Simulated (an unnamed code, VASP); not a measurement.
SiGe: VASP beside the unnamed code

```
Si Ge
1.0
     3.79355    0.00000    0.00000
    -1.89678    3.28531    0.00000
     0.00000    0.00000    6.26655
Si Ge
2 2
Cartesian
  1.8968 1.0951 5.4804
  0.0000 2.1902 2.3471
  1.8968 1.0951 3.1847
  0.0000 2.1902 0.0515
```

Alike in both runs: task single point; functional PBEsol; k mesh 12 × 12 × 6; occupations gaussian, width 0.03 eV; no spin polarisation.

|  | VASP | unnamed code |
| --- | --- | --- |
| version | VASP 6.6.1 | unnamed code |
| potentials or method | VASP PAW PBE potentials, release 64 (Si, Ge_d) | scalar-relativistic, plane waves, PAW |
| plane-wave cutoff (eV) | 520 | 420 |
| valence electrons in the cell | 36 | 36 |

```csv
,VASP,unnamed code,unnamed code less VASP
gap on the k mesh at the Fermi level (eV),0.11,0.11,0.000
least direct gap on the mesh (eV),0.59,0.58,-0.005
pressure (GPa),8.1,8.1,+0.02
"traceless stress, the component that is largest in VASP (GPa)",3.03,3.04,+0.018
rms of the force components (eV/Å),0.408,0.409,+0.0014
```

VASP's potentials were made for PBE, not for PBEsol, and the unnamed code warns of the same on its side. Atom by atom the forces differ by 0.001 eV/Å (rms over components).

Cost of the runs:

- unnamed code: 17 s of wall time on 1 thread of an Intel Xeon Platinum 8259CL (Skylake/Cascade Lake), started by `dft run input.yaml --threads 1 --pin off --max-ram 2048MiB --backend cpu --events-out ev --progress --plain --runs-dir out`.

Each time is that of a single run on a shared host, so it is rough. A time includes anything else that the run computed. The unnamed code was a development build. These times show the scale of the cost.
